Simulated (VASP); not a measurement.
# MgO2 (C2/m) in VASP: notebook

The runs below take MgO2 through single point, with PBEsol.

Everything below comes from runs of VASP 6.6.1. Logs are shortened: lines on timing, memory, paths and dates and some standing lists are left out, and cuts for length are marked.

**1. The cell of the first run**

Symmetry: C2/m, No. 12, monoclinic system. Conventional cell: a = 5.487 Å, b = 3.168 Å, c = 10.654 Å, α = 90.00°, β = 103.23°, γ = 90.00°. Mg (site symmetry m) has 7 O at 2.08 to 2.75 Å within 2.8 Å. Within 2.8 Å of Mg (site symmetry 2/m) lie 6 O at 2.08 Å. Within 2.0 Å of O (site symmetry m) lie 1 O at 1.47 Å. O (site symmetry m) has 1 O at 1.47 Å within 2.0 Å. Within 2.9 Å of O (site symmetry m) lie 4 Mg at 2.08 to 2.75 Å and 6 O at 2.18 to 2.85 Å.

**2. Single point, PBEsol (the part above a cut slid along it)**

The input, INCAR:

```
PREC = Accurate
ENCUT = 600
EDIFF = 1E-6
ISMEAR = 0
SIGMA = 0.05
LREAL = False
LASPH = True
NELM = 120
ALGO = Normal
ISIF = 2
LWAVE = False
LCHARG = False
GGA = PS
NBANDS = 31
GGA_COMPAT = False
```

The input, KPOINTS:

```
regular mesh
0
Gamma
  10 10 3
```

The input, POSCAR:

```
MgO2
1.0
   -1.5839843869     -2.7435414365      0.0000000000
    1.5839843869     -2.7435414365      0.0000000000
    0.0000000000     -3.0483793739     10.3706364890
Mg O
3 6
Direct
    0.5370555556      0.5370555556      0.8333000000
    0.2407592593      0.2407592593      0.1666333333
    0.3889074074      0.3889074074      0.4999666667
    0.8541755347      0.8541755347      0.2624840376
    0.0023236828      0.0023236828      0.5958173709
    0.1504718310      0.1504718310      0.9291507043
    0.7754911320      0.7754911320      0.4041159624
   -0.0763607199     -0.0763607199      0.7374492957
    0.6273429839      0.6273429839      0.0707826291
```

Potentials or basis: VASP PAW PBE potentials, release 64 (Mg, O).

The run is started by

```sh
cat potpaw_PBE.64/Mg/POTCAR potpaw_PBE.64/O/POTCAR > POTCAR
mpirun -np 1 vasp_std > vasp.out
```

OUTCAR:

```text
PREC = Accurate
   ENCUT = 600
   EDIFF = 1E-6
   ISMEAR = 0
   LREAL = False
   LASPH = True
   NELM = 120
   ISIF = 2
   GGA = PS

 ion  position               nearest neighbor table
   1  0.537  0.537  0.833-   8 2.08   6 2.08   6 2.08   6 2.08   8 2.08   8 2.08   9 2.75   2 3.51

   2  0.241  0.241  0.167-   9 2.08   9 2.08   9 2.08   4 2.08   4 2.08   4 2.08   6 2.75   1 3.51

   3  0.389  0.389  0.500-   5 2.08   5 2.08   5 2.08   7 2.08   7 2.08   7 2.08
   4  0.854  0.854  0.262-   7 1.47   2 2.08   2 2.08   2 2.08
   5  0.002  0.002  0.596-   8 1.47   3 2.08   3 2.08   3 2.08
   6  0.150  0.150  0.929-   1 2.08   1 2.08   1 2.08   2 2.75
   7  0.775  0.775  0.404-   4 1.47   3 2.08   3 2.08   3 2.08
   8  0.924  0.924  0.737-   5 1.47   1 2.08   1 2.08   1 2.08
   9  0.627  0.627  0.071-   2 2.08   2 2.08   2 2.08   1 2.75

  LATTYP: Found a base centered monoclinic cell.
 ALAT       =     5.4870828730
 B/A-ratio  =     0.5773502692
 C/A-ratio  =     1.9415625696
 COS(beta)  =    -0.2289106987

  Lattice vectors:

 A1 = (  -1.5839843869,  -2.7435414365,   0.0000000000)
 A2 = (   1.5839843869,  -2.7435414365,   0.0000000000)
 A3 = (  -0.0000000000,   2.4387034991,  10.3706364890)

Analysis of symmetry for initial positions (statically):
=====================================================================
 Subroutine PRICEL returns:
 Original cell was already a primitive cell.

 Routine SETGRP: Setting up the symmetry group for a
 base centered monoclinic supercell.

 Subroutine GETGRP returns: Found  4 space group operations
 (whereof  2 operations were pure point group operations)
 out of a pool of  4 trial point group operations.

The static configuration has the point symmetry C_1h.
 The point group associated with its full space group is C_2h.

Analysis of symmetry for dynamics (positions and initial velocities):
=====================================================================
 Subroutine PRICEL returns:
 Original cell was already a primitive cell.

 Routine SETGRP: Setting up the symmetry group for a
 base centered monoclinic supercell.

 Subroutine GETGRP returns: Found  4 space group operations
 (whereof  2 operations were pure point group operations)
 out of a pool of  4 trial point group operations.

The dynamic configuration has the point symmetry C_1h.
 The point group associated with its full space group is C_2h.

 Subroutine INISYM returns: Found  4 space group operations
 (whereof  2 operations are pure point group operations),
 and found     1 'primitive' translations

----------------------------------------------------------------------------------------

                                     Primitive cell

  volume of cell :      90.1359

  direct lattice vectors                    reciprocal lattice vectors
    -1.583984387 -2.743541437  0.000000000    -0.315659677 -0.182246200 -0.053570054
     1.583984387 -2.743541437  0.000000000     0.315659677 -0.182246200 -0.053570054
     0.000000000 -3.048379374 10.370636489     0.000000000  0.000000000  0.096426097

  length of vectors
     3.167968774  3.167968774 10.809381018     0.368408007  0.368408007  0.096426097

  position of ions in fractional coordinates (direct lattice)
     0.537055556  0.537055556  0.833300000
     0.240759259  0.240759259  0.166633333
     0.388907407  0.388907407  0.499966667
     0.854175535  0.854175535  0.262484038
     0.002323683  0.002323683  0.595817371
     0.150471831  0.150471831  0.929150704
     0.775491132  0.775491132  0.404115962
     0.923639280  0.923639280  0.737449296
     0.627342984  0.627342984  0.070782629

  ion indices of the primitive-cell ions
   primitive index   ion index
                 1           1
                 2           2
                 3           3
                 4           4
                 5           5
                 6           6
                 7           7
                 8           8
                 9           9

----------------------------------------------------------------------------------------

 KPOINTS: regular mesh

Automatic generation of k-mesh.
 Grid dimensions read from file:
 generate k-points for:   10   10    3

 Generating k-lattice:

  Cartesian coordinates                     Fractional coordinates (reciprocal lattice)
    -0.031565968 -0.018224620 -0.005357005     0.100000000  0.000000000 -0.000000000
     0.031565968 -0.018224620 -0.005357005     0.000000000  0.100000000 -0.000000000
     0.000000000  0.000000000  0.032142032     0.000000000  0.000000000  0.333333333

  Length of vectors
     0.036840801  0.036840801  0.032142032

  Shift w.r.t. Gamma in fractional coordinates (k-lattice)
     0.000000000  0.000000000  0.000000000

 Subroutine IBZKPT returns following result:
 ===========================================

 Found     86 irreducible k-points:

 Following reciprocal coordinates:
            Coordinates               Weight
  0.000000  0.000000  0.000000      1.000000
  0.100000  0.000000  0.000000      4.000000
  0.200000  0.000000  0.000000      4.000000
  0.300000  0.000000 -0.000000      4.000000
  0.400000  0.000000  0.000000      4.000000
  0.500000 -0.000000  0.000000      2.000000
[... 16 lines left out ...]
  0.300000  0.300000 -0.000000      2.000000
  0.400000  0.300000  0.000000      4.000000
 [... further k-points ...]
   k-points           NKPTS =     86   k-points in BZ     NKDIM =     86   number of bands    NBANDS=     31
   number of dos      NEDOS =    301   number of ions     NIONS =      9
   total plane-waves  NPLWV =  70560
   dimension x,y,z NGX =    28 NGY =   28 NGZ =   90
   dimension x,y,z NGXF=    56 NGYF=   56 NGZF=  180
   ions per type =               3   6
   NGX,Y,Z   is equivalent  to a cutoff of  14.69, 14.69, 13.84 a.u.
   NGXF,Y,Z  is equivalent  to a cutoff of  29.39, 29.39, 27.68 a.u.
 SYSTEM =  unknown system
   PREC   = accura    normal or accurate (medium, high low for compatibility)
   ISTART =      0    job   : 0-new  1-cont  2-samecut
   ICHARG =      2    charge: 1-file 2-atom 10-const
   ISPIN  =      1    spin polarized calculation?
   LNONCOLLINEAR =      F non collinear calculations
   LSORBIT =      F    spin-orbit coupling
   LASPH  =      T    aspherical Exc in radial PAW
   ENCUT  =  600.0 eV  44.10 Ry    6.64 a.u.   6.33  6.33 21.59*2*pi/ulx,y,z
   NELM   =    120;   NELMIN=  2; NELMDL= -5     # of ELM steps
   EDIFF  = 0.1E-05   stopping-criterion for ELM
   LREAL  =      F    real-space projection
   EDIFFG = 0.1E-04   stopping-criterion for IOM
   NSW    =      0    number of steps for IOM
   IBRION =     -1    ionic relax: 0-MD 1-quasi-New 2-CG
   NFREE  =      0    steps in history (QN), initial steepest desc. (CG)
   ISIF   =      2    stress and relaxation
   ISYM   =      2    0-nonsym 1-usesym 2-fastsym
   POTIM  = 0.5000    time-step for ionic-motion
   TEBEG  =    0.0;   TEEND  =   0.0 temperature during run
   PSTRESS=    0.0 pullay stress
   NELECT =      42.0000    total number of electrons
   NUPDOWN=      -1.0000    fix difference up-down
   EMIN   =  10.00;   EMAX   =-10.00  energy-range for DOS
   EFERMI =   0.00;   METHOD = LEGACY
   ISMEAR =     0;   SIGMA  =   0.05  broadening in eV -4-tet -1-fermi 0-gaus
   EFERMI_NEDOS =   21; number of points for ismear=-14 and -15
   IALGO  =     38    algorithm
   IMIX   =      4    mixing-type and parameters
     AMIX     =   0.40;   BMIX     =  1.00
     AMIX_MAG =   1.60;   BMIX_MAG =  1.00
  volume/ion in A,a.u.               =      10.02        67.59
  Fermi-wavevector in a.u.,A,eV,Ry     =   1.269186  2.398414 21.916720  1.610833
  Thomas-Fermi vector in A             =   2.402241
   LORBIT       =      0    0 simple, 1 ext, 2 COOP (PROOUT), +10 PAW based schemes
   GGA     = PS    functional components
   LHFCALC =     F    Hartree Fock is set to
   AEXX    =    0.0000 exact exchange contribution
   IVDW    =     0    specifies the selected vdW correction
   LEPSILON=     F    determine dielectric tensor
   LRPA    =     F    only Hartree local field effects (RPA)
 non-spin polarized calculation
 Gauss-broadening in eV      SIGMA  =   0.05
  energy-cutoff  :      600.00
  volume of cell :       90.14
 maximum number of plane-waves:      3026
 NGX is ok and might be reduce to    28
   NGX = 13   NGY = 13   NGZ = 43

 number of electron      42.0000000 magnetization

 Free energy of the ion-electron system (eV)
  ---------------------------------------------------
  ext. energy  EPLUGINS =         0.00000000
  ---------------------------------------------------
  free energy    TOTEN  =       -49.19264965 eV

  energy without entropy =      -49.18215464  energy(sigma->0) =      -49.18740215

 E-fermi :   2.7023     XC(G=0): -10.7118

 val. band max:        2.7013799465   @ k =   0.3000   0.3000  -0.0000
 cond. band min:       2.7075409991   @ k =  -0.4000   0.1000   0.0000
 fundamental gap:      0.0061610527
 Fermi energy:         2.7022562927

 k-point     1 :       0.0000    0.0000    0.0000
  band No.  band energies     occupation
      1     -19.2023      2.00000
      2     -18.9408      2.00000
      3     -15.0871      2.00000
      4     -13.3095      2.00000
      5     -13.2992      2.00000
      6     -12.1224      2.00000
[... 23 lines left out ...]
     30      14.1429      0.00000
     31      16.7771      0.00000

 k-point     2 :       0.1000    0.0000    0.0000
  band No.  band energies     occupation
      1     -19.1638      2.00000
      2     -18.9151      2.00000
      3     -15.0046      2.00000
      4     -13.3424      2.00000
      5     -13.1925      2.00000
      6     -12.1532      2.00000
[... 740 lines left out ...]
 k-point    24 :       0.4000    0.3000    0.0000
  band No.  band energies     occupation
      1     -18.8444      2.00000
      2     -18.7244      2.00000
      3     -14.4842      2.00000
      4     -13.0890      2.00000
      5     -12.6143      2.00000
      6     -12.4309      2.00000
[... 23 lines left out ...]
     30      14.0843      0.00000
     31      14.7725      0.00000

 [... further k-points ...]

------------------------ aborting loop because EDIFF is reached ----------------------------------------

  FORCE on cell =-STRESS in cart. coord.  units (eV):
  Direction    XX          YY          ZZ          XY          YZ          ZX
  --------------------------------------------------------------------------------------
  -------------------------------------------------------------------------------------
  Total       -0.0055081      0.3526124     -0.7145873      0.0000000      0.0952797      0.0000000
  in kB       -0.0979074      6.2677303    -12.7018812      0.0000000      1.6936096      0.0000000
  external PRESSURE =      -2.1773528 kB  Pullay stress =       0.0000000 kB

 VOLUME and BASIS-vectors are now :
 -----------------------------------------------------------------------------
  energy-cutoff  :      600.00
  volume of cell :       90.14
      direct lattice vectors                 reciprocal lattice vectors
    -1.583984387 -2.743541437  0.000000000    -0.315659677 -0.182246200 -0.053570054
     1.583984387 -2.743541437  0.000000000     0.315659677 -0.182246200 -0.053570054
     0.000000000 -3.048379374 10.370636489     0.000000000  0.000000000  0.096426097

 POSITION                                       TOTAL-FORCE (eV/Angst)
 -----------------------------------------------------------------------------------
      0.00000     -5.48708      8.64185         0.000000      0.165449      1.139579
      0.00000     -1.82903      1.72809         0.000000     -0.165449     -1.139579
      0.00000     -3.65806      5.18497         0.000000      0.000000      0.000000
      0.00000     -5.48708      2.72213         0.000000     -0.062594      0.232094
      0.00000     -1.82903      6.17901         0.000000     -0.007218     -0.170332
      0.00000     -3.65806      9.63588         0.000000     -0.686503     -0.757224
      0.00000     -5.48708      4.19094         0.000000      0.007218      0.170332
      0.00000     -7.31611      7.64782         0.000000      0.062594     -0.232094
      0.00000     -3.65806      0.73406         0.000000      0.686503      0.757224
 -----------------------------------------------------------------------------------
    total drift:                                0.000000     -0.000007      0.000010

  FREE ENERGIE OF THE ION-ELECTRON SYSTEM (eV)
  ---------------------------------------------------
  free  energy   TOTEN  =       -49.1926496503 eV

  energy  without entropy=      -49.1821546434  energy(sigma->0) =      -49.18740215
```

It took 7.3 min on 1 thread of Oxide Virtual Turin-like, shared host; peak memory 0.35 GiB.

What came out:

| Property | Result |
| --- | --- |
| Free energy | -49.1926 eV |
| Pressure | -0.2 GPa |
| Largest force | 1.152 eV/Å |
| Band gap on the k mesh | zero (bands 21 and 22 overlap by 0.26 eV) |

Forces on the atoms (eV/Å):
```
Mg   0.000  0.165  1.140
Mg   0.000 -0.165 -1.140
Mg   0.000  0.000  0.000
O    0.000 -0.063  0.232
O    0.000 -0.007 -0.170
O    0.000 -0.687 -0.757
O    0.000  0.007  0.170
O    0.000  0.063 -0.232
O    0.000  0.687  0.757
```

Levels at points of the mesh, in eV from the Fermi level:
```
           k point  band 17  band 18  band 19  band 20  band 21  band 22  band 23  band 24  band 25  band 26
(0.00, 0.00, 0.00)    -0.89    -0.70    -0.65    -0.43    -0.41     0.14     2.73     4.04     4.56     5.06
(0.50, 0.00, 0.00)    -1.66    -1.27    -1.15    -0.59    -0.07     0.29     3.77     3.99     7.73     8.26
(0.50, 0.50, 0.00)    -1.53    -1.24    -1.24    -0.96    -0.26    -0.02     3.74     4.02     7.70     8.26
```

Caveat: the cell differs from its parent crystal (the part above a cut slid along it); semilocal functionals underestimate gaps, and a narrow one can read as zero; the PAW data sets were made with another functional, which shifts forces and pressure a little.

**3. Single point, PBEsol (the part above a cut slid along it)**

INCAR is that of step 2.

The input, KPOINTS:

```
Automatic mesh
0
Gamma
  10 10 3
```

The input, POSCAR:

```
MgO2
1.0
   -1.5839843869     -2.7435414365      0.0000000000
    1.5839843869     -2.7435414365      0.0000000000
    0.0000000000     -1.2193517496     10.3706364890
Mg O
3 6
Direct
    0.8148222222      0.8148222222      0.8333000000
    0.2963037037      0.2963037037      0.1666333333
    0.5555629630      0.5555629630      0.4999666667
    0.9416702139      0.9416702139      0.2624840376
    0.2009294731      0.2009294731      0.5958173709
    0.4601887324      0.4601887324      0.9291507043
    0.9101964528      0.9101964528      0.4041159624
    0.1694557121      0.1694557121      0.7374492957
    0.6509371935      0.6509371935      0.0707826291
```

Potentials or basis: VASP PAW PBE potentials, release 64 (Mg, O).

The run is started by

```sh
cat potpaw_PBE.64/Mg/POTCAR potpaw_PBE.64/O/POTCAR > POTCAR
mpirun -np 1 vasp_std > vasp.out
```

It took 5.7 min on 1 thread of Oxide Virtual Turin-like, shared host; peak memory 0.35 GiB.

It converged, with:

| Quantity | Value |
| --- | --- |
| Free energy | -50.1530 eV |
| Pressure | -2.3 GPa |
| Largest force | 2.556 eV/Å |
| Band gap on the k mesh | 0.53 eV (least direct gap 0.64 eV) |

Forces in eV/Å, atoms in the order of the input:
```
Mg   0.000  0.055  1.151
Mg   0.000 -0.055 -1.151
Mg   0.000  0.000  0.000
O    0.000  0.100  0.093
O    0.000 -0.140 -0.148
O    0.000 -2.422  0.816
O    0.000  0.140  0.148
O    0.000 -0.100 -0.093
O    0.000  2.422 -0.816
```

Stress tensor (GPa, compression positive):
```
 5.62  0.00  0.00
 0.00 -5.67  9.49
 0.00  9.49 -6.98
```

Levels at points of the mesh, in eV from the valence-band top:
```csv
k point,band 19,band 20,band 21,band 22,band 23,band 24
"(0.00, 0.00, 0.00)",-0.38,-0.29,-0.13,0.58,3.00,4.32
"(0.50, 0.00, 0.00)",-0.85,-0.57,-0.32,0.70,4.05,4.31
"(0.50, 0.50, 0.00)",-0.76,-0.51,0.00,0.80,3.98,4.34
```

Caveat: the cell differs from its parent crystal (the part above a cut slid along it); the stress differs along the axes, from -7 to 6 GPa; the PAW data sets were made with another functional, which shifts forces and pressure a little.

(Part 1 of 2 ends here.)
